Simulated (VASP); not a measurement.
# Pt: relaxation of cell and atoms with LDA

The system is Pt.

```xyz
1
Lattice="0.0000 1.9457 1.9457 1.9457 0.0000 1.9457 1.9457 1.9457 0.0000" Properties=species:S:1:pos:R:3 pbc="T T T"
Pt    0.0000    0.0000    0.0000
```

```yaml
Program: VASP 6.6.1
Task: relaxation of cell and atoms
Functional: LDA
Potentials_or_basis: VASP PAW LDA potentials, release 64 (Pt)
Cutoff: 500 eV
k_mesh: 18 × 18 × 18
Occupations: gaussian, width 0.1 eV
Spin: no spin polarisation
Dipole_correction: no
Further_INCAR_settings: ALGO = Normal; EDIFF = 1e-07; IBRION = 2; EDIFFG = -0.005; NSW = 100; ISIF = 3
```

```yaml
Relaxed_volume: 14.80 Å³/atom
Relaxed_cell: a = 2.756 Å, b = 2.756 Å, c = 2.756 Å, α = 60.00°, β = 60.00°, γ = 60.00°
Space_group_after_relaxing_to_0.1_Å: Fm-3m (No. 225)
Energy_gained_by_relaxing: 0.3 meV/atom
Ionic_steps: 3
Pressure_after_relaxing: 0.0 GPa
Band_gap_on_the_k_mesh: zero (bands 5 and 6 overlap by 2.30 eV)
```

The path:
```csv
step,energy change (eV),largest force (eV/Å),pressure (GPa),volume (Å³)
1,0.0000,0.0000,1.33,14.73
2,0.0022,0.0000,-3.94,14.99
3,-0.0003,0.0000,-0.01,14.80
```

Final structure:
```xyz
1
Lattice="0.0000 1.9485 1.9485 1.9485 0.0000 1.9485 1.9485 1.9485 0.0000" Properties=species:S:1:pos:R:3 pbc="T T T"
Pt    0.0000    0.0000    0.0000
```

Levels at points of the mesh, in eV from the Fermi level:
```tsv
k point	band 3	band 4	band 5	band 6	band 7	band 8
(0.00, 0.00, 0.00)	-3.94	-3.94	-1.68	-1.68	14.56	19.59
(0.50, 0.00, 0.00)	-4.00	-0.56	0.04	0.04	5.97	14.14
(0.50, 0.50, 0.00)	0.03	0.51	0.51	1.72	9.07	11.39
```

It took 48 s on 1 thread of Intel Xeon 8481C, with other jobs on the host, peak memory 0.15 GiB.

Caveat: spin-orbit coupling is left out, which moves the levels of the heavy elements.
